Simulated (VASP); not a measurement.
# MgSe2 (Pnnm) in VASP: single point with PBE

Aim: the single point of MgSe2 with PBE.

All numbers are computed with VASP 6.6.1; they aren't measurements. Logs are shortened: lines on timing, memory, paths and dates and some standing lists are left out, and cuts for length are marked.

**1. The cell of the first run**

It takes space group Pnnm (No. 58, orthorhombic). The conventional cell has a = 4.291 Å, b = 7.823 Å, c = 4.720 Å, α = 90.00°, β = 90.00°, γ = 90.00°. Mg (site symmetry 2/m) has 10 Se at 2.90 to 3.53 Å within 3.8 Å. Se (site symmetry m) has 1 Se at 2.13 Å within 2.8 Å.

**2. Single point, PBE**

INCAR reads:

```
  PREC = Accurate
  ENCUT = 520
  EDIFF = 1E-6
  ISMEAR = 0
  SIGMA = 0.1
  LREAL = F
  LASPH = T
  NELM = 100
  ALGO = Normal
  ISIF = 2
  LWAVE = F
  LCHARG = T
  GGA = PE
  LELF = T
  LVHAR = T
  NBANDS = 23
```

KPOINTS reads:

```
regular mesh
0
Gamma
  4 2 4
```

POSCAR reads:

```
MgSe2
1.0
    4.2905278000      0.0000000000      0.0000000000
    0.0000000000      7.8229449300      0.0000000000
    0.0000000000      0.0000000000      4.7202823600
Mg Se
2 4
Direct
    0.5000000000      0.0000000000      0.5000000000
    0.0000000000      0.5000000000      0.0000000000
    0.9361384500      0.1313121800      0.0000000000
    0.0638615500      0.8686878200      0.0000000000
    0.4361384500      0.3686878200      0.5000000000
    0.5638615500      0.6313121800      0.5000000000
```

Potentials or basis: VASP PAW PBE potentials, release 64 (Mg, Se).

The run is started by

```bash
> cat potpaw_PBE.64/Mg/POTCAR potpaw_PBE.64/Se/POTCAR > POTCAR
> mpirun -np 1 vasp_std > vasp.out
```

OUTCAR:

```text
PREC = Accurate
   ENCUT = 520
   EDIFF = 1E-6
   ISMEAR = 0
   LREAL = F
   LASPH = T
   NELM = 100
   ISIF = 2
   GGA = PE

 ion  position               nearest neighbor table
   1  0.500  0.000  0.500-   5 2.90   6 2.90   3 3.18   4 3.18   3 3.18   4 3.18
   2  0.000  0.500  0.000-   3 2.90   4 2.90   5 3.18   6 3.18   5 3.18   6 3.18
   3  0.936  0.131  0.000-   4 2.13   2 2.90   1 3.18   1 3.18
   4  0.064  0.869  0.000-   3 2.13   2 2.90   1 3.18   1 3.18
   5  0.436  0.369  0.500-   6 2.13   1 2.90   2 3.18   2 3.18
   6  0.564  0.631  0.500-   5 2.13   1 2.90   2 3.18   2 3.18

  LATTYP: Found a simple orthorhombic cell.
 ALAT       =     4.2905278000
 B/A-ratio  =     1.1001635650
 C/A-ratio  =     1.8233059648

  Lattice vectors:

 A1 = (  -4.2905278000,   0.0000000000,   0.0000000000)
 A2 = (   0.0000000000,   0.0000000000,   4.7202823600)
 A3 = (   0.0000000000,   7.8229449300,   0.0000000000)

Analysis of symmetry for initial positions (statically):
=====================================================================
 Subroutine PRICEL returns:
 Original cell was already a primitive cell.

 Routine SETGRP: Setting up the symmetry group for a
 simple orthorhombic supercell.

 Subroutine GETGRP returns: Found  8 space group operations
 (whereof  4 operations were pure point group operations)
 out of a pool of  8 trial point group operations.

The static configuration has the point symmetry C_2h.
 The point group associated with its full space group is D_2h.

Analysis of symmetry for dynamics (positions and initial velocities):
=====================================================================
 Subroutine PRICEL returns:
 Original cell was already a primitive cell.

 Routine SETGRP: Setting up the symmetry group for a
 simple orthorhombic supercell.

 Subroutine GETGRP returns: Found  8 space group operations
 (whereof  4 operations were pure point group operations)
 out of a pool of  8 trial point group operations.

The dynamic configuration has the point symmetry C_2h.
 The point group associated with its full space group is D_2h.

 Subroutine INISYM returns: Found  8 space group operations
 (whereof  4 operations are pure point group operations),
 and found     1 'primitive' translations

----------------------------------------------------------------------------------------

                                     Primitive cell

  volume of cell :     158.4342

  direct lattice vectors                    reciprocal lattice vectors
     4.290527800  0.000000000  0.000000000     0.233071558  0.000000000  0.000000000
     0.000000000  7.822944930  0.000000000     0.000000000  0.127829099  0.000000000
     0.000000000  0.000000000  4.720282360     0.000000000  0.000000000  0.211851733

  length of vectors
     4.290527800  7.822944930  4.720282360     0.233071558  0.127829099  0.211851733

  position of ions in fractional coordinates (direct lattice)
     0.500000000  0.000000000  0.500000000
     0.000000000  0.500000000  0.000000000
     0.936138450  0.131312180  0.000000000
     0.063861550  0.868687820  0.000000000
     0.436138450  0.368687820  0.500000000
     0.563861550  0.631312180  0.500000000

  ion indices of the primitive-cell ions
   primitive index   ion index
                 1           1
                 2           2
                 3           3
                 4           4
                 5           5
                 6           6

----------------------------------------------------------------------------------------

 KPOINTS: regular mesh

Automatic generation of k-mesh.
 Grid dimensions read from file:
 generate k-points for:    4    2    4

 Generating k-lattice:

  Cartesian coordinates                     Fractional coordinates (reciprocal lattice)
     0.058267890  0.000000000  0.000000000     0.250000000  0.000000000  0.000000000
     0.000000000  0.063914549  0.000000000     0.000000000  0.500000000  0.000000000
     0.000000000  0.000000000  0.052962933     0.000000000  0.000000000  0.250000000

  Length of vectors
     0.058267890  0.063914549  0.052962933

  Shift w.r.t. Gamma in fractional coordinates (k-lattice)
     0.000000000  0.000000000  0.000000000

 Subroutine IBZKPT returns following result:
 ===========================================

 Found     18 irreducible k-points:

 Following reciprocal coordinates:
            Coordinates               Weight
  0.000000  0.000000  0.000000      1.000000
  0.250000  0.000000  0.000000      2.000000
  0.500000  0.000000  0.000000      1.000000
  0.000000  0.500000  0.000000      1.000000
  0.250000  0.500000  0.000000      2.000000
  0.500000  0.500000  0.000000      1.000000
[... 10 lines left out ...]
  0.250000  0.500000  0.500000      2.000000
  0.500000  0.500000  0.500000      1.000000
   k-points           NKPTS =     18   k-points in BZ     NKDIM =     18   number of bands    NBANDS=     23
   number of dos      NEDOS =    301   number of ions     NIONS =      6
   total plane-waves  NPLWV =  69120
   dimension x,y,z NGX =    32 NGY =   60 NGZ =   36
   dimension x,y,z NGXF=    64 NGYF=  120 NGZF=   72
   ions per type =               2   4
   NGX,Y,Z   is equivalent  to a cutoff of  12.40, 12.75, 12.68 a.u.
   NGXF,Y,Z  is equivalent  to a cutoff of  24.80, 25.50, 25.36 a.u.
 SYSTEM =  unknown system
   PREC   = accura    normal or accurate (medium, high low for compatibility)
   ISTART =      0    job   : 0-new  1-cont  2-samecut
   ICHARG =      2    charge: 1-file 2-atom 10-const
   ISPIN  =      1    spin polarized calculation?
   LNONCOLLINEAR =      F non collinear calculations
   LSORBIT =      F    spin-orbit coupling
   LASPH  =      T    aspherical Exc in radial PAW
   ENCUT  =  520.0 eV  38.22 Ry    6.18 a.u.   7.98 14.55  8.78*2*pi/ulx,y,z
   NELM   =    100;   NELMIN=  2; NELMDL= -5     # of ELM steps
   EDIFF  = 0.1E-05   stopping-criterion for ELM
   LREAL  =      F    real-space projection
   EDIFFG = 0.1E-04   stopping-criterion for IOM
   NSW    =      0    number of steps for IOM
   IBRION =     -1    ionic relax: 0-MD 1-quasi-New 2-CG
   NFREE  =      0    steps in history (QN), initial steepest desc. (CG)
   ISIF   =      2    stress and relaxation
   ISYM   =      2    0-nonsym 1-usesym 2-fastsym
   POTIM  = 0.5000    time-step for ionic-motion
   TEBEG  =    0.0;   TEEND  =   0.0 temperature during run
   PSTRESS=    0.0 pullay stress
   NELECT =      28.0000    total number of electrons
   NUPDOWN=      -1.0000    fix difference up-down
   EMIN   =  10.00;   EMAX   =-10.00  energy-range for DOS
   EFERMI =   0.00;   METHOD = LEGACY
   ISMEAR =     0;   SIGMA  =   0.10  broadening in eV -4-tet -1-fermi 0-gaus
   EFERMI_NEDOS =   21; number of points for ismear=-14 and -15
   IALGO  =     38    algorithm
   IMIX   =      4    mixing-type and parameters
     AMIX     =   0.40;   BMIX     =  1.00
     AMIX_MAG =   1.60;   BMIX_MAG =  1.00
  volume/ion in A,a.u.               =      26.41       178.19
  Fermi-wavevector in a.u.,A,eV,Ry     =   0.918709  1.736108 11.483668  0.844026
  Thomas-Fermi vector in A             =   2.043821
   LORBIT       =      0    0 simple, 1 ext, 2 COOP (PROOUT), +10 PAW based schemes
   GGA     = PE    functional components
   LHFCALC =     F    Hartree Fock is set to
   AEXX    =    0.0000 exact exchange contribution
   IVDW    =     0    specifies the selected vdW correction
   LEPSILON=     F    determine dielectric tensor
   LRPA    =     F    only Hartree local field effects (RPA)
 non-spin polarized calculation
 Gauss-broadening in eV      SIGMA  =   0.10
  energy-cutoff  :      520.00
  volume of cell :      158.43
 maximum number of plane-waves:      4300
 NGX is ok and might be reduce to    32
   NGX = 15   NGY = 29   NGZ = 17

 number of electron      27.9999997 magnetization

 Free energy of the ion-electron system (eV)
  ---------------------------------------------------
  ext. energy  EPLUGINS =         0.00000000
  ---------------------------------------------------
  free energy    TOTEN  =       -16.31553066 eV

  energy without entropy =      -16.29800288  energy(sigma->0) =      -16.30676677

 E-fermi :   2.9664     XC(G=0):  -8.6372

 val. band max:        2.8690537363   @ k =   0.5000   0.0000   0.2500
 cond. band min:       3.0240908337   @ k =   0.2500   0.5000   0.2500
 fundamental gap:      0.1550370974
 Fermi energy:         2.9664106058

 k-point     1 :       0.0000    0.0000    0.0000
  band No.  band energies     occupation
      1     -12.8726      2.00000
      2     -12.4855      2.00000
      3      -8.8281      2.00000
      4      -7.6867      2.00000
      5      -2.8759      2.00000
      6      -1.8308      2.00000
[... 15 lines left out ...]
     22       8.4944      0.00000
     23       8.5034      0.00000

 k-point     2 :       0.2500    0.0000    0.0000
  band No.  band energies     occupation
      1     -12.7631      2.00000
      2     -12.4824      2.00000
      3      -8.6518      2.00000
      4      -7.8413      2.00000
      5      -2.9829      2.00000
      6      -2.4704      2.00000
[... 15 lines left out ...]
     22       7.5942      0.00000
     23       8.4059      0.00000

 k-point     3 :       0.5000    0.0000    0.0000
  band No.  band energies     occupation
      1     -12.5646      2.00000
      2     -12.5646      2.00000
      3      -8.2374      2.00000
      4      -8.2374      2.00000
      5      -3.0713      2.00000
      6      -3.0713      2.00000
[... 15 lines left out ...]
     22       6.3172      0.00000
     23       9.7530      0.00000
[... 339 lines left out ...]
 k-point    17 :       0.2500    0.5000    0.5000
  band No.  band energies     occupation
      1     -12.5743      2.00000
      2     -12.5743      2.00000
      3      -8.2427      2.00000
      4      -8.2427      2.00000
      5      -2.3340      2.00000
      6      -2.3340      2.00000
[... 15 lines left out ...]
     22       7.6508      0.00000
     23       9.2101      0.00000

 k-point    18 :       0.5000    0.5000    0.5000
  band No.  band energies     occupation
      1     -12.5193      2.00000
      2     -12.5193      2.00000
      3      -8.1885      2.00000
      4      -8.1885      2.00000
      5      -2.2044      2.00000
      6      -2.2044      2.00000
[... 15 lines left out ...]
     22       8.9851      0.00000
     23       9.2221      0.00000

------------------------ aborting loop because EDIFF is reached ----------------------------------------

  FORCE on cell =-STRESS in cart. coord.  units (eV):
  Direction    XX          YY          ZZ          XY          YZ          ZX
  --------------------------------------------------------------------------------------
  -------------------------------------------------------------------------------------
  Total       -0.9501325     19.6641379     -7.3516682      0.0000000      0.0000000      0.0000000
  in kB       -9.6082826    198.8550028    -74.3442709      0.0000000      0.0000000      0.0000000
  external PRESSURE =      38.3008164 kB  Pullay stress =       0.0000000 kB

 VOLUME and BASIS-vectors are now :
 -----------------------------------------------------------------------------
  energy-cutoff  :      520.00
  volume of cell :      158.43
      direct lattice vectors                 reciprocal lattice vectors
     4.290527800  0.000000000  0.000000000     0.233071558  0.000000000  0.000000000
     0.000000000  7.822944930  0.000000000     0.000000000  0.127829099  0.000000000
     0.000000000  0.000000000  4.720282360     0.000000000  0.000000000  0.211851733

 POSITION                                       TOTAL-FORCE (eV/Angst)
 -----------------------------------------------------------------------------------
      2.14526      0.00000      2.36014         0.000000      0.000000      0.000000
      0.00000      3.91147      0.00000         0.000000      0.000000      0.000000
      4.01653      1.02725      0.00000        -2.659335      4.845060      0.000000
      0.27400      6.79570      0.00000         2.659335     -4.845060      0.000000
      1.87126      2.88422      2.36014        -2.659335     -4.845060      0.000000
      2.41926      4.93872      2.36014         2.659335      4.845060      0.000000
 -----------------------------------------------------------------------------------
    total drift:                                0.000000      0.000000      0.000000

  FREE ENERGIE OF THE ION-ELECTRON SYSTEM (eV)
  ---------------------------------------------------
  free  energy   TOTEN  =       -16.3155306578 eV

  energy  without entropy=      -16.2980028836  energy(sigma->0) =      -16.30676677
```

Wall time 48 s (1 thread of Intel Xeon Platinum 8488C (Sapphire Rapids), shared host); peak memory 0.26 GiB.

What came out:

- Free energy: -16.3155 eV
- Pressure: 3.8 GPa
- Largest force: 5.527 eV/Å
- Band gap on the k mesh: zero (band 14 reaches 3.49 eV, above the bottom of band 15 at 2.41 eV)

Forces on the atoms (eV/Å):
```
Mg   0.000  0.000  0.000
Mg   0.000  0.000  0.000
Se  -2.659  4.845  0.000
Se   2.659 -4.845  0.000
Se  -2.659 -4.845  0.000
Se   2.659  4.845  0.000
```

Levels at points of the mesh, in eV from the Fermi level:
```tsv
k point	band 12	band 13	band 14	band 15	band 16	band 17
(0.00, 0.00, 0.00)	-1.71	-0.30	0.53	0.54	0.62	0.93
(0.50, 0.00, 0.00)	-1.51	-0.70	-0.70	0.90	0.90	2.55
(0.00, 0.50, 0.00)	-1.67	-0.48	-0.48	-0.25	-0.25	3.64
(0.50, 0.50, 0.00)	-1.02	-0.79	-0.79	0.75	0.75	1.87
(0.00, 0.00, 0.50)	-1.43	-0.82	-0.82	2.09	2.09	2.09
(0.50, 0.00, 0.50)	-2.71	0.38	0.38	0.99	0.99	1.51
(0.00, 0.50, 0.50)	-1.02	-0.72	-0.72	0.92	0.92	3.11
(0.50, 0.50, 0.50)	-1.37	-0.96	-0.96	-0.55	-0.55	4.67
```

Caveat: the k points lie up to 0.40 Å⁻¹ apart; forces of over 1 eV/Å act on the atoms, so gaps and moduli don't describe the material at rest.
